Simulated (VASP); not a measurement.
Be: electric field gradients with PBE+D4

The system is Be.

```xyz
2
Lattice="2.2995 0.0000 0.0000 -1.1498 1.9914 0.0000 0.0000 0.0000 3.6009" Properties=species:S:1:pos:R:3 pbc="T T T"
Be    0.0000    1.3276    0.9002
Be    1.1498    0.6638    2.7007
```

```yaml
Program: VASP 6.6.1
Task: electric field gradients
Functional: PBE
Dispersion: D4
Potentials_or_basis: VASP PAW PBE potentials, release 64 (Be)
Cutoff: 520 eV
k_mesh: 20 × 20 × 11
Occupations: fermi-dirac, width 0.05 eV
Spin: no spin polarisation
Dipole_correction: no
Further_INCAR_settings: ALGO = Normal; EDIFF = 1e-08; NBANDS = 9; ISYM = 0
```

```json
{"Pressure": "-6.7 GPa", "Band gap on the k mesh": "zero (bands 2 and 3 overlap by 1.39 eV)", "Largest electric field gradient by atom": "Be -0.6 V/Å²", "Dispersion energy per atom": "-0.109 eV"}
```

Levels at points of the mesh, in eV from the Fermi level:
```csv
k point,band 1,band 2,band 3,band 4,band 5,band 6,band 7
"(0.00, 0.00, 0.00)",-11.05,-4.17,1.14,15.44,15.44,18.24,18.24
"(0.50, 0.00, 0.00)",-4.80,-3.04,3.62,6.44,6.62,9.11,9.88
"(0.00, 0.50, 0.00)",-4.80,-3.04,3.62,6.44,6.62,9.11,9.88
"(0.50, 0.50, 0.00)",-4.80,-3.04,3.62,6.44,6.62,9.11,9.88
```

Electric field gradients, principal values (V/Å²):
```tsv
atom	least	middle	greatest (by size)
1 Be	0.301	0.301	-0.602
2 Be	0.301	0.301	-0.602
```

It took 98 s on 1 thread of Intel(R) Xeon(R) 6975P-C (Granite Rapids) (shared host), peak memory 0.37 GiB.

Caveat: the cell stands under tension; without QUAD_EFG the Cq values of the log hold for a quadrupole moment of 1 mb, not for the nuclei.
